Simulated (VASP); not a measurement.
# SiGe3 (P1) in VASP: single point with PBEsol

Aim: the single point of SiGe3 with PBEsol.

All numbers are computed with VASP 6.6.1; they aren't measurements. Logs are shortened: lines on timing, memory, paths and dates and some standing lists are left out, and cuts for length are marked.

### Step 1. The cell of the first run

The typed cell holds 4 atoms: a = 3.842 Å, b = 3.842 Å, c = 5.751 Å, α = 90.00°, β = 90.00°, γ = 90.00°.

### Step 2. Single point, PBEsol

INCAR reads:

```
SYSTEM = SiGe3
ALGO = Normal
EDIFF = 1E-6
ENCUT = 410
GGA = PS
GGA_COMPAT = .False.
ISIF = 2
ISMEAR = -1
LASPH = .True.
LCHARG = .False.
LREAL = .False.
LWAVE = .False.
NBANDS = 31
NELM = 120
PREC = Accurate
SIGMA = 0.05
```

KPOINTS reads:

```
Automatic mesh
0
Gamma
  2 2 2
  0.5 0.5 0.5
```

POSCAR reads:

```
SiGe3
1.0
    2.7163950000      2.7163950000      0.0000000000
   -2.7163950000      2.7163950000      0.0000000000
    0.0000000000      0.0000000000      5.7514680000
Si Ge
1 3
Direct
    0.9990810000      0.9977850000      0.0021310000
    0.5083070000      0.0007600000      0.2339700000
    0.0033670000      0.4958410000      0.7408800000
    0.5103230000      0.4952070000      0.4914480000
```

Potentials or basis: VASP PAW PBE potentials, release 64 (Si, Ge_d).

The run is started by

```bash
$ cat potpaw_PBE.64/Si/POTCAR potpaw_PBE.64/Ge_d/POTCAR > POTCAR
$ mpirun -np 1 vasp_std > vasp.out
```

OUTCAR:

```text
SYSTEM = SiGe3
   EDIFF = 1E-6
   ENCUT = 410
   GGA = PS
   ISIF = 2
   ISMEAR = -1
   LASPH = .True.
   LREAL = .False.
   NELM = 120
   PREC = Accurate

 ion  position               nearest neighbor table
   1  0.999  0.998  0.002-   2 2.31   2 2.37   3 2.43   3 2.44
   2  0.508  0.001  0.234-   1 2.31   1 2.37   4 2.41   4 2.44
   3  0.003  0.496  0.741-   4 2.38   4 2.42   1 2.43   1 2.44
   4  0.510  0.495  0.491-   3 2.38   2 2.41   3 2.42   2 2.44

  LATTYP: Found a simple tetragonal cell.
 ALAT       =     3.8415626498
 C/A-ratio  =     1.4971688670

  Lattice vectors:

 A1 = (   2.7163950000,   2.7163950000,   0.0000000000)
 A2 = (  -2.7163950000,   2.7163950000,   0.0000000000)
 A3 = (   0.0000000000,   0.0000000000,   5.7514680000)

Analysis of symmetry for initial positions (statically):
=====================================================================
 Subroutine PRICEL returns:
 Original cell was already a primitive cell.

 Routine SETGRP: Setting up the symmetry group for a
 simple tetragonal supercell.

 Subroutine GETGRP returns: Found  1 space group operations
 (whereof  1 operations were pure point group operations)
 out of a pool of 16 trial point group operations.

The static configuration has the point symmetry C_1 .

Analysis of symmetry for dynamics (positions and initial velocities):
=====================================================================
 Subroutine PRICEL returns:
 Original cell was already a primitive cell.

 Routine SETGRP: Setting up the symmetry group for a
 simple tetragonal supercell.

 Subroutine GETGRP returns: Found  1 space group operations
 (whereof  1 operations were pure point group operations)
 out of a pool of 16 trial point group operations.

The dynamic configuration has the point symmetry C_1 .

 Subroutine INISYM returns: Found  1 space group operations
 (whereof  1 operations are pure point group operations),
 and found     1 'primitive' translations

----------------------------------------------------------------------------------------

                                     Primitive cell

  volume of cell :      84.8779

  direct lattice vectors                    reciprocal lattice vectors
     2.716395000  2.716395000  0.000000000     0.184067487  0.184067487  0.000000000
    -2.716395000  2.716395000  0.000000000    -0.184067487  0.184067487  0.000000000
[... 67 lines left out ...]
   NELM   =    120;   NELMIN=  2; NELMDL= -5     # of ELM steps
   EDIFF  = 0.1E-05   stopping-criterion for ELM
   LREAL  =      F    real-space projection
   EDIFFG = 0.1E-04   stopping-criterion for IOM
   NSW    =      0    number of steps for IOM
   IBRION =     -1    ionic relax: 0-MD 1-quasi-New 2-CG
   NFREE  =      0    steps in history (QN), initial steepest desc. (CG)
   ISIF   =      2    stress and relaxation
   ISYM   =      2    0-nonsym 1-usesym 2-fastsym
   POTIM  = 0.5000    time-step for ionic-motion
   TEBEG  =    0.0;   TEEND  =   0.0 temperature during run
   PSTRESS=    0.0 pullay stress
   NELECT =      46.0000    total number of electrons
   NUPDOWN=      -1.0000    fix difference up-down
   EMIN   =  10.00;   EMAX   =-10.00  energy-range for DOS
   EFERMI =   0.00;   METHOD = LEGACY
   ISMEAR =    -1;   SIGMA  =   0.05  broadening in eV -4-tet -1-fermi 0-gaus
   EFERMI_NEDOS =   21; number of points for ismear=-14 and -15
   IALGO  =     38    algorithm
   IMIX   =      4    mixing-type and parameters
     AMIX     =   0.40;   BMIX     =  1.00
     AMIX_MAG =   1.60;   BMIX_MAG =  1.00
  volume/ion in A,a.u.               =      21.22       143.20
  Fermi-wavevector in a.u.,A,eV,Ry     =   1.334738  2.522289 24.239115  1.781525
  Thomas-Fermi vector in A             =   2.463496
   LORBIT       =      0    0 simple, 1 ext, 2 COOP (PROOUT), +10 PAW based schemes
   GGA     = PS    functional components
   LHFCALC =     F    Hartree Fock is set to
   AEXX    =    0.0000 exact exchange contribution
   IVDW    =     0    specifies the selected vdW correction
   LEPSILON=     F    determine dielectric tensor
   LRPA    =     F    only Hartree local field effects (RPA)
 non-spin polarized calculation
  energy-cutoff  :      410.00
  volume of cell :       84.88
 maximum number of plane-waves:      1593
 NGX is ok and might be reduce to    28
   NGX = 13   NGY = 13   NGZ = 19

 number of electron      46.0000009 magnetization

 Free energy of the ion-electron system (eV)
  ---------------------------------------------------
  ext. energy  EPLUGINS =         0.00000000
  ---------------------------------------------------
  free energy    TOTEN  =       -22.14671386 eV

  energy without entropy =      -22.14671386  energy(sigma->0) =      -22.14671386

 E-fermi :   4.8697     XC(G=0): -10.2045

 val. band max:        3.6867369444   @ k =  -0.2500   0.2500   0.2500
 cond. band min:       7.3999020136   @ k =  -0.2500   0.2500   0.2500
 fundamental gap:      3.7131650692
 Fermi energy:         4.8697179276

 k-point     1 :       0.2500    0.2500    0.2500
  band No.  band energies     occupation
      1     -19.4196      2.00000
      2     -19.3938      2.00000
      3     -19.3591      2.00000
      4     -19.3163      2.00000
      5     -19.2722      2.00000
      6     -19.2340      2.00000
[... 125 lines left out ...]
     30      11.6212      0.00000
     31      12.2070      0.00000

------------------------ aborting loop because EDIFF is reached ----------------------------------------

  FORCE on cell =-STRESS in cart. coord.  units (eV):
  Direction    XX          YY          ZZ          XY          YZ          ZX
  --------------------------------------------------------------------------------------
  -------------------------------------------------------------------------------------
  Total       -0.0783371     -0.0824264      0.0970703      1.2454960      0.0136104     -0.2024552
  in kB       -1.4787111     -1.5559026      1.8323238     23.5103109      0.2569126     -3.8215970
  external PRESSURE =      -0.4007633 kB  Pullay stress =       0.0000000 kB

 VOLUME and BASIS-vectors are now :
 -----------------------------------------------------------------------------
  energy-cutoff  :      410.00
  volume of cell :       84.88
      direct lattice vectors                 reciprocal lattice vectors
     2.716395000  2.716395000  0.000000000     0.184067487  0.184067487  0.000000000
    -2.716395000  2.716395000  0.000000000    -0.184067487  0.184067487  0.000000000
     0.000000000  0.000000000  5.751468000     0.000000000  0.000000000  0.173868654

 POSITION                                       TOTAL-FORCE (eV/Angst)
 -----------------------------------------------------------------------------------
      0.00352      5.42428      0.01226         0.334998      0.282634     -1.316274
      1.37870      1.38283      1.34567        -0.152053     -0.428557      0.679164
     -1.33775      1.35605      4.26115         0.137125      0.193159      0.837613
      0.04106      2.73142      2.82655        -0.320070     -0.047235     -0.200503
 -----------------------------------------------------------------------------------
    total drift:                               -0.001324      0.000901      0.001868

  FREE ENERGIE OF THE ION-ELECTRON SYSTEM (eV)
  ---------------------------------------------------
  free  energy   TOTEN  =       -22.1467138559 eV

  energy  without entropy=      -22.1467138558  energy(sigma->0) =      -22.14671386
```

OSZICAR:

```text
N       E                     dE             d eps       ncg     rms          rms(c)
DAV:   1     0.352233922107E+03    0.35223E+03   -0.20006E+04   323   0.331E+03
DAV:   2     0.387793666892E+02   -0.31345E+03   -0.29965E+03   248   0.723E+02
DAV:   3    -0.195456044972E+02   -0.58325E+02   -0.57830E+02   290   0.177E+02
DAV:   4    -0.223916666212E+02   -0.28461E+01   -0.28440E+01   297   0.459E+01
DAV:   5    -0.224529377087E+02   -0.61271E-01   -0.61270E-01   299   0.759E+00    0.525E+00
DAV:   6    -0.222443764312E+02    0.20856E+00   -0.81210E-02   337   0.370E+00    0.302E+00
DAV:   7    -0.221453850048E+02    0.98991E-01   -0.15158E-01   248   0.420E+00    0.232E-01
DAV:   8    -0.221463224530E+02   -0.93745E-03   -0.19667E-02   336   0.380E+00    0.123E-01
DAV:   9    -0.221466419041E+02   -0.31945E-03   -0.24236E-03   339   0.126E+00    0.594E-02
DAV:  10    -0.221466977994E+02   -0.55895E-04   -0.41396E-04   368   0.225E-01    0.260E-02
DAV:  11    -0.221467139381E+02   -0.16139E-04   -0.39262E-05   304   0.144E-01    0.671E-03
DAV:  12    -0.221467138559E+02    0.82296E-07   -0.54391E-06   288   0.882E-02
   1 F= -.22146714E+02 E0= -.22146714E+02  d E =-.867034E-10
```

Wall time 13 s (1 thread of Intel Xeon (Emerald Rapids), shared host); peak memory 0.17 GiB.

What came out:

- Free energy: -22.1467 eV
- Pressure: 0.0 GPa
- Largest force: 1.387 eV/Å
- Band gap on the k mesh: 3.71 eV

Forces in eV/Å, atoms in the order of the input:
```
Si   0.335  0.283 -1.316
Ge  -0.152 -0.429  0.679
Ge   0.137  0.193  0.838
Ge  -0.320 -0.047 -0.201
```

Levels at points of the mesh, in eV from the valence-band top:
| k point | band 20 | band 21 | band 22 | band 23 | band 24 | band 25 | band 26 | band 27 |
| --- | --- | --- | --- | --- | --- | --- | --- | --- |
| (0.25, 0.25, 0.25) | -2.69 | -1.37 | -1.18 | -0.02 | 3.73 | 4.32 | 4.70 | 6.04 |

Caveat: the k points lie up to 0.82 Å⁻¹ apart; an empty level that is flat over the whole mesh can mark a ghost state of the potentials, or a narrow d or f band; the PAW data sets were made with another functional, which shifts forces and pressure a little; a shifted mesh leaves out Γ, where band edges can lie.
